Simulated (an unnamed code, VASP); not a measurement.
# Two plane-wave programs on YN

Contents of INCAR:

```
  PREC = Accurate
  ENCUT = 600
  EDIFF = 1E-6
  ISMEAR = 0
  SIGMA = 0.1
  LREAL = False
  LASPH = True
  NELM = 120
  ALGO = Normal
  ISIF = 2
  LWAVE = False
  LCHARG = False
  GGA = PS
  NBANDS = 24
  GGA_COMPAT = False
```

KPOINTS

```
regular mesh
0
Gamma
  6 6 4
```

File POSCAR:

```
YN
1.0
    3.2909698835      0.0000000000      0.0000000000
   -1.6454849418      2.8500635222      0.0000000000
    0.0000000000      0.0000000000      5.6591766199
Y N
2 2
Direct
    0.6666666667      0.3333333333      0.7500035661
    0.3333333333      0.6666666667      0.2499964339
    0.0000000000      0.0000000000      0.0000000000
    0.0000000000      0.0000000000      0.5000000000
```

Input for the unnamed code:

```yaml
crystal:
  lattice:
    - [3.2909698835, 0.0, 0.0]
    - [-1.6454849418, 2.8500635222, 0.0]
    - [0.0, 0.0, 5.6591766199]
  atoms:
    - { symbol: "Y", position: [0.6666666667, 0.3333333333, 0.7500035661] }
    - { symbol: "Y", position: [0.3333333333, 0.6666666667, 0.2499964339] }
    - { symbol: "N", position: [0.0, 0.0, 0.0] }
    - { symbol: "N", position: [0.0, 0.0, 0.5] }
basis:
  ecutwfc: 420
kpoints:
  mp_grid: { grid: [6, 6, 4] }
hamiltonian:
  xc: pbesol
scf:
  occupations: { method: gaussian, width: 0.1 }
output:
  forces: true
  stress: true
  eigenvalues: true
```

Alike in both runs: task single point; functional PBEsol; k mesh 6 × 6 × 4; occupations gaussian, width 0.1 eV; no spin polarisation.

```csv
,VASP,unnamed code
version,VASP 6.6.1,unnamed code
potentials or method,"VASP PAW PBE potentials, release 64 (Y_sv, N), cutoff 600 eV","scalar-relativistic, plane waves, PAW"
valence electrons in the cell,32,32
```

The unnamed code gave:

| Property | Result |
| --- | --- |
| gap on the k mesh at the Fermi level (eV) | none |
| pressure (GPa) | 12.8 |
| traceless stress, the component that is largest in VASP (GPa) | 3.84 |

Q: Estimate VASP's values.

A: gap on the k mesh at the Fermi level (eV): none; pressure (GPa): 12.5; traceless stress, the component that is largest in VASP (GPa): 3.83.

VASP's potentials were made for PBE, not for PBEsol. A gap of «none» marks a metal or a gap that the smearing closes. The functional is the same, so the differences come from potentials, cutoffs and numerics. The unnamed code's warnings: structure snapped to symmetry.

The k mesh is coarse, so the values compare programs but aren't converged.

Time and hardware:

- unnamed code: 2.9 s of wall time on 1 thread of an AMD EPYC 7R43 (Zen 3), started by `dft run input.yaml --threads 1 --pin off --max-ram 2560MiB --backend cpu --events-out ev --progress --plain --runs-dir out`.

Each time is that of a single run on a shared host, so it is rough. A time includes anything else that the run computed. The unnamed code was a development build.
